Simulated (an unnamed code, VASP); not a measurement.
**Two plane-wave programs on ZrS**

```xyz
2
Lattice="0.0000 2.6475 2.6475 2.6475 0.0000 2.6475 2.6475 2.6475 0.0000" Properties=species:S:1:pos:R:3 pbc="T T T"
Zr    0.0000    0.0000    0.0000
S     2.6475    2.6475    2.6475
```

Alike in both runs: functional r2SCAN; k mesh 11 × 11 × 11; occupations fermi-dirac, width 0.1 eV; no spin polarisation.

The unnamed code relaxed the structure, and its values are those at the end. VASP's run is a single point on that final structure, the one shown.

```csv
,VASP,unnamed code
version,VASP 6.6.1,unnamed code
potentials or method,"VASP PAW PBE potentials, release 64 (Zr_sv, S), cutoff 520 eV",PAW plane waves
valence electrons in the cell,18,18
```

|  | VASP | unnamed code | unnamed code less VASP |
| --- | --- | --- | --- |
| pressure (GPa) | -5.0 | -4.9 | +0.04 |

VASP's potentials were made for PBE, not for r2SCAN. The unnamed code's warnings: stress scf threshold loose.

Cost of the runs:

- unnamed code: 6.4 s of wall time on 2 threads of an Arm Neoverse V1, started by `dft run input.yaml --threads 2 --pin off --max-ram 5632MiB --backend cpu --events-out ev --progress --plain --runs-dir out`.

Each time is that of a single run on a shared host, so it is rough. The unnamed code's time covers its whole relaxation. The unnamed code was a development build.
